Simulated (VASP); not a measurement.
# SiPdRu5 (F-43m) in VASP: notebook, part 2 of 2

VASP 6.6.1.

**3. Single point, PBE**

This run uses another cell than the first one, of 20.06 Å³/atom.

File INCAR:

```
SYSTEM = SiPdRu5
PREC = Accurate ; ENCUT = 500
EDIFF = 1E-6 ; ISMEAR = 0
SIGMA = 0.2 ; LREAL = .False.
LASPH = .True. ; NELM = 120
ALGO = Normal ; ISIF = 2
LWAVE = .False. ; LCHARG = .True.
GGA = PE ; LELF = .True.
LVHAR = .True. ; NBANDS = 51
GGA_COMPAT = .False.
```

File KPOINTS:

```
Automatic mesh
0
Gamma
  4 4 4
  0 0 0
```

File POSCAR:

```
SiPdRu5
1.0
    0.0000000000      4.1254488783      4.1254488783
    4.1254488783      0.0000000000      4.1254488783
    4.1254488783      4.1254488783      0.0000000000
Si Ru Pd
1 5 1
Direct
    0.2500000000      0.2500000000      0.2500000000
    0.3974150487      0.3974150487      0.3974150487
    0.3974150487      0.3974150487      0.8077548540
    0.3974150487      0.8077548540      0.3974150487
    0.8077548540      0.3974150487      0.3974150487
    0.0000000000      0.0000000000      0.0000000000
    0.7500000000      0.7500000000      0.7500000000
```

Potentials or basis: VASP PAW PBE potentials, release 64 (Si, Ru_pv, Pd).

Launch:

```bash
cat potpaw_PBE.64/Si/POTCAR potpaw_PBE.64/Ru_pv/POTCAR potpaw_PBE.64/Pd/POTCAR > POTCAR
mpirun -np 1 vasp_std > vasp.out
```

OUTCAR:

```text
SYSTEM = SiPdRu5
   PREC = Accurate
   ENCUT = 500
   EDIFF = 1E-6
   ISMEAR = 0
   LREAL = .False.
   LASPH = .True.
   NELM = 120
   ISIF = 2
   GGA = PE

 ion  position               nearest neighbor table
   1  0.250  0.250  0.250-   3 2.11   4 2.11   5 2.11   2 2.11
   2  0.397  0.397  0.397-   1 2.11   3 2.39   4 2.39   5 2.39   7 3.38   7 3.38   7 3.38
   3  0.397  0.397  0.808-   1 2.11   2 2.39   4 2.39   5 2.39   7 3.38   7 3.38   7 3.38
   4  0.397  0.808  0.397-   1 2.11   2 2.39   3 2.39   5 2.39   7 3.38   7 3.38   7 3.38
   5  0.808  0.397  0.397-   1 2.11   2 2.39   3 2.39   4 2.39   7 3.38   7 3.38   7 3.38
   6  0.000  0.000  0.000-
   7  0.750  0.750  0.750-   3 3.38   4 3.38   5 3.38   2 3.38   2 3.38   2 3.38   4 3.38   4 3.38
                             5 3.38   3 3.38   3 3.38   5 3.38

  LATTYP: Found a face centered cubic cell.
 ALAT       =     8.2508977566

  Lattice vectors:

 A1 = (   0.0000000000,   4.1254488783,   4.1254488783)
 A2 = (   4.1254488783,   0.0000000000,   4.1254488783)
 A3 = (   4.1254488783,   4.1254488783,   0.0000000000)

Analysis of symmetry for initial positions (statically):
=====================================================================
 Subroutine PRICEL returns:
 Original cell was already a primitive cell.

 Routine SETGRP: Setting up the symmetry group for a
 face centered cubic supercell.

 Subroutine GETGRP returns: Found 24 space group operations
 (whereof 24 operations were pure point group operations)
 out of a pool of 48 trial point group operations.

The static configuration has the point symmetry T_d .

Analysis of symmetry for dynamics (positions and initial velocities):
=====================================================================
 Subroutine PRICEL returns:
 Original cell was already a primitive cell.

 Routine SETGRP: Setting up the symmetry group for a
 face centered cubic supercell.

 Subroutine GETGRP returns: Found 24 space group operations
 (whereof 24 operations were pure point group operations)
 out of a pool of 48 trial point group operations.

The dynamic configuration has the point symmetry T_d .

 Subroutine INISYM returns: Found 24 space group operations
 (whereof 24 operations are pure point group operations),
 and found     1 'primitive' translations

----------------------------------------------------------------------------------------

                                     Primitive cell

  volume of cell :     140.4247

  direct lattice vectors                    reciprocal lattice vectors
     0.000000000  4.125448878  4.125448878    -0.121198932  0.121198932  0.121198932
     4.125448878  0.000000000  4.125448878     0.121198932 -0.121198932  0.121198932
     4.125448878  4.125448878  0.000000000     0.121198932  0.121198932 -0.121198932

  length of vectors
     5.834265755  5.834265755  5.834265755     0.209922709  0.209922709  0.209922709

  position of ions in fractional coordinates (direct lattice)
     0.250000000  0.250000000  0.250000000
     0.397415049  0.397415049  0.397415049
     0.397415049  0.397415049  0.807754854
     0.397415049  0.807754854  0.397415049
     0.807754854  0.397415049  0.397415049
[... 42 lines left out ...]
  0.250000  0.000000  0.000000      8.000000
  0.500000  0.000000  0.000000      4.000000
  0.250000  0.250000  0.000000      6.000000
  0.500000  0.250000  0.000000     24.000000
 -0.250000  0.250000  0.000000     12.000000
  0.500000  0.500000  0.000000      3.000000
 -0.250000  0.500000  0.250000      6.000000
   k-points           NKPTS =      8   k-points in BZ     NKDIM =      8   number of bands    NBANDS=     51
   number of dos      NEDOS =    301   number of ions     NIONS =      7
   total plane-waves  NPLWV = 110592
   dimension x,y,z NGX =    48 NGY =   48 NGZ =   48
   dimension x,y,z NGXF=    96 NGYF=   96 NGZF=   96
   ions per type =               1   5   1
   NGX,Y,Z   is equivalent  to a cutoff of  13.68, 13.68, 13.68 a.u.
   NGXF,Y,Z  is equivalent  to a cutoff of  27.35, 27.35, 27.35 a.u.
 SYSTEM =  SiPdRu5
   PREC   = accura    normal or accurate (medium, high low for compatibility)
   ISTART =      0    job   : 0-new  1-cont  2-samecut
   ICHARG =      2    charge: 1-file 2-atom 10-const
   ISPIN  =      1    spin polarized calculation?
   LNONCOLLINEAR =      F non collinear calculations
   LSORBIT =      F    spin-orbit coupling
   LASPH  =      T    aspherical Exc in radial PAW
   ENCUT  =  500.0 eV  36.75 Ry    6.06 a.u.  10.64 10.64 10.64*2*pi/ulx,y,z
   NELM   =    120;   NELMIN=  2; NELMDL= -5     # of ELM steps
   EDIFF  = 0.1E-05   stopping-criterion for ELM
   LREAL  =      F    real-space projection
   EDIFFG = 0.1E-04   stopping-criterion for IOM
   NSW    =      0    number of steps for IOM
   IBRION =     -1    ionic relax: 0-MD 1-quasi-New 2-CG
   NFREE  =      0    steps in history (QN), initial steepest desc. (CG)
   ISIF   =      2    stress and relaxation
   ISYM   =      2    0-nonsym 1-usesym 2-fastsym
   POTIM  = 0.5000    time-step for ionic-motion
   TEBEG  =    0.0;   TEEND  =   0.0 temperature during run
   PSTRESS=    0.0 pullay stress
   NELECT =      84.0000    total number of electrons
   NUPDOWN=      -1.0000    fix difference up-down
   EMIN   =  10.00;   EMAX   =-10.00  energy-range for DOS
   EFERMI =   0.00;   METHOD = LEGACY
   ISMEAR =     0;   SIGMA  =   0.20  broadening in eV -4-tet -1-fermi 0-gaus
   EFERMI_NEDOS =   21; number of points for ismear=-14 and -15
   IALGO  =     38    algorithm
   IMIX   =      4    mixing-type and parameters
     AMIX     =   0.40;   BMIX     =  1.00
     AMIX_MAG =   1.60;   BMIX_MAG =  1.00
  volume/ion in A,a.u.               =      20.06       135.38
  Fermi-wavevector in a.u.,A,eV,Ry     =   1.379389  2.606667 25.887991  1.902714
  Thomas-Fermi vector in A             =   2.504363
   LORBIT       =      0    0 simple, 1 ext, 2 COOP (PROOUT), +10 PAW based schemes
   GGA     = PE    functional components
   LHFCALC =     F    Hartree Fock is set to
   AEXX    =    0.0000 exact exchange contribution
   IVDW    =     0    specifies the selected vdW correction
   LEPSILON=     F    determine dielectric tensor
   LRPA    =     F    only Hartree local field effects (RPA)
 non-spin polarized calculation
 Gauss-broadening in eV      SIGMA  =   0.20
  energy-cutoff  :      500.00
  volume of cell :      140.42
 maximum number of plane-waves:      3591
 NGX is ok and might be reduce to    48

 number of electron      84.0000006 magnetization

 Free energy of the ion-electron system (eV)
  ---------------------------------------------------
  ext. energy  EPLUGINS =         0.00000000
  ---------------------------------------------------
  free energy    TOTEN  =       -44.11042987 eV

  energy without entropy =      -43.79779746  energy(sigma->0) =      -43.95411366

 E-fermi :   6.4936     XC(G=0): -11.1848

 val. band max:        6.4255112865   @ k =   0.2500   0.2500   0.0000
 cond. band min:       6.5035893398   @ k =   0.5000   0.0000   0.0000
 fundamental gap:      0.0780780533
 Fermi energy:         6.4935757350

 k-point     1 :       0.0000    0.0000    0.0000
  band No.  band energies     occupation
      1     -37.3347      2.00000
      2     -36.5064      2.00000
      3     -36.5064      2.00000
      4     -36.5064      2.00000
      5     -36.1781      2.00000
      6     -36.1781      2.00000
[... 421 lines left out ...]
     50      10.2821      0.00000
     51      10.5229      0.00000

------------------------ aborting loop because EDIFF is reached ----------------------------------------

  FORCE on cell =-STRESS in cart. coord.  units (eV):
  Direction    XX          YY          ZZ          XY          YZ          ZX
  --------------------------------------------------------------------------------------
  -------------------------------------------------------------------------------------
  Total       -0.1817483     -0.1817483     -0.1817483      0.0000000      0.0000000     -0.0000000
  in kB       -2.0736590     -2.0736590     -2.0736590      0.0000000      0.0000000     -0.0000000
  external PRESSURE =      -2.0736590 kB  Pullay stress =       0.0000000 kB

 VOLUME and BASIS-vectors are now :
 -----------------------------------------------------------------------------
  energy-cutoff  :      500.00
  volume of cell :      140.42
      direct lattice vectors                 reciprocal lattice vectors
     0.000000000  4.125448878  4.125448878    -0.121198932  0.121198932  0.121198932
     4.125448878  0.000000000  4.125448878     0.121198932 -0.121198932  0.121198932
     4.125448878  4.125448878  0.000000000     0.121198932  0.121198932 -0.121198932

 POSITION                                       TOTAL-FORCE (eV/Angst)
 -----------------------------------------------------------------------------------
      2.06272      2.06272      2.06272         0.000000      0.000000      0.000000
      3.27903      3.27903      3.27903        -0.028622     -0.028622     -0.028622
      4.97187      4.97187      3.27903         0.028622      0.028622     -0.028622
      4.97187      3.27903      4.97187         0.028622     -0.028622      0.028622
      3.27903      4.97187      4.97187        -0.028622      0.028622      0.028622
      0.00000      0.00000      0.00000         0.000000      0.000000      0.000000
      6.18817      6.18817      6.18817         0.000000      0.000000      0.000000
 -----------------------------------------------------------------------------------
    total drift:                                0.000000      0.000000      0.000000

  FREE ENERGIE OF THE ION-ELECTRON SYSTEM (eV)
  ---------------------------------------------------
  free  energy   TOTEN  =       -44.1104298657 eV

  energy  without entropy=      -43.7977974622  energy(sigma->0) =      -43.95411366
```

Wall time 2 min (1 thread of Intel Xeon (Emerald Rapids), shared host); peak memory 0.33 GiB.

Results:

```
Free energy            : -44.1104 eV
Pressure               : -0.2 GPa
Largest force          : 0.050 eV/Å
Band gap on the k mesh : zero (bands 42 and 43 overlap by 0.11 eV)
```

Forces on the atoms (eV/Å):
```
Si   0.000  0.000  0.000
Ru  -0.029 -0.029 -0.029
Ru   0.029  0.029 -0.029
Ru   0.029 -0.029  0.029
Ru  -0.029  0.029  0.029
Ru   0.000  0.000  0.000
Pd   0.000  0.000  0.000
```

**4. Single point, PBE**

This run uses another cell than the first one, of 20.08 Å³/atom.

File INCAR:

```
  PREC = Accurate
  ENCUT = 500
  EDIFF = 1E-6
  ISMEAR = 0
  SIGMA = 0.2
  LREAL = F
  LASPH = T
  NELM = 120
  ALGO = Normal
  ISIF = 2
  LWAVE = F
  LCHARG = F
  GGA = PE
  NBANDS = 51
  GGA_COMPAT = F
```

File KPOINTS:

```
Automatic mesh
0
Gamma
  4 4 4
```

File POSCAR:

```
SiPdRu5
1.0
    0.0000000000      4.1267405167      4.1267405167
    4.1267405167      0.0000000000      4.1267405167
    4.1267405167      4.1267405167      0.0000000000
Si Ru Pd
1 5 1
Direct
    0.2500000000      0.2500000000      0.2500000000
    0.7500000000      0.7500000000      0.7500000000
    0.1030023006      0.1030023006      0.1030023006
    0.1030023006      0.1030023006      0.6909930982
    0.1030023006      0.6909930982      0.1030023006
    0.6909930982      0.1030023006      0.1030023006
    0.5000000000      0.5000000000      0.5000000000
```

Launch:

```bash
cat potpaw_PBE.64/Si/POTCAR potpaw_PBE.64/Ru_pv/POTCAR potpaw_PBE.64/Pd/POTCAR > POTCAR
mpirun -np 1 vasp_std > vasp.out
```

Run time: 80 s. Hardware: 1 thread of Intel Xeon 8481C, shared host; peak memory 0.34 GiB.

Results (log left out):

```yaml
Free_energy: -43.9418 eV
Pressure: 0.5 GPa
Largest_force: 0.010 eV/Å
Band_gap_on_the_k_mesh: zero (bands 42 and 43 overlap by 0.01 eV)
```

Forces in eV/Å, atoms in the order of the input:
```
Si   0.000  0.000  0.000
Ru   0.000  0.000  0.000
Ru  -0.006 -0.006 -0.006
Ru   0.006  0.006 -0.006
Ru   0.006 -0.006  0.006
Ru  -0.006  0.006  0.006
Pd   0.000  0.000  0.000
```

Levels at points of the mesh, in eV from the Fermi level:
| k point | band 39 | band 40 | band 41 | band 42 | band 43 | band 44 | band 45 | band 46 |
| --- | --- | --- | --- | --- | --- | --- | --- | --- |
| (0.00, 0.00, 0.00) | -0.38 | -0.05 | -0.05 | -0.05 | 0.19 | 0.19 | 1.48 | 1.48 |
| (0.50, 0.00, 0.00) | -0.18 | -0.18 | -0.15 | -0.09 | 0.03 | 0.03 | 0.36 | 0.36 |
| (0.50, 0.50, 0.00) | -0.30 | -0.24 | -0.24 | 0.01 | 0.02 | 0.02 | 0.15 | 0.21 |

**5. Summary**

```csv
cell,gap on the mesh (eV),pressure (GPa),largest force (eV/Å)
"a = 5.828 Å, angles 60.0°, 7 atoms, atomic positions A",none,1.0,0.01
"a = 5.834 Å, angles 60.0°, 7 atoms, atomic positions B",none,-0.2,0.05
"a = 5.836 Å, angles 60.0°, 7 atoms, atomic positions C",none,0.5,0.01
```

Alike in all rows: task single point; level PBE; potentials or basis VASP PAW PBE potentials, release 64 (Si, Ru_pv, Pd); no spin polarisation; k mesh 4 × 4 × 4; cutoff (eV) 500; smearing gaussian 0.2 eV.

Absolute energies hang on the potentials; compare differences alone.

The gap in the log of VASP goes by the Fermi energy; the results here count the filled bands.